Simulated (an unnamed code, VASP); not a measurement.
## One calculation of Ti3Al, two programs

```
Ti Al
1.0
     2.92974    0.00000    0.00000
    -1.46487    2.53723    0.00000
     0.00000    0.00000    9.23153
Ti Al
3 1
Direct
  0.52316 0.20012 0.00000
  0.37864 0.70873 0.75046
  0.37864 0.70873 0.24954
  0.76049 0.42043 0.50000
```

Change from the starting cell: mode 4 frozen in at -0.225 Å and mode 5 at -0.338 Å (largest displacements).

Alike in both runs: task single point; functional PBE; k mesh 15 × 15 × 6; occupations gaussian, width 0.15 eV; no spin polarisation.

|  | VASP | unnamed code |
| --- | --- | --- |
| version | VASP 6.6.1 | unnamed code |
| potentials or method | VASP PAW PBE potentials, release 64 (Ti_sv, Al) | scalar-relativistic, plane waves, PAW |
| plane-wave cutoff (eV) | 520 | 520 |
| valence electrons in the cell | 39 | 39 |

```tsv
	VASP	unnamed code	unnamed code less VASP
gap on the k mesh at the Fermi level (eV)	none	none	-
pressure (GPa)	-0.5	-0.4	+0.13
traceless stress, the component that is largest in VASP (GPa)	-1.90	-1.90	+0.003
rms of the force components (eV/Å)	0.222	0.221	-0.0007
```

Atom by atom the forces differ by 0.002 eV/Å (rms over components). A gap of «none» marks a metal or a gap that the smearing closes.

Time and hardware:

|  | VASP | unnamed code |
| --- | --- | --- |
| wall time | not given | 101 s |
| run on | 1 core | 2 threads |
| processor | Intel Xeon 6975P-C (Granite Rapids) | Arm Neoverse N1 |
| launch command | `mpirun -np 1 vasp_std > vasp.out` | `dft run input.yaml --threads 2 --pin off --max-ram 4096MiB --backend cpu --events-out ev --progress --plain --runs-dir out` |

Each run was timed once on a host shared with other jobs, which can slow it. A run may also have computed things that aren't shown. The unnamed code was a development build. These times show the scale of the cost.
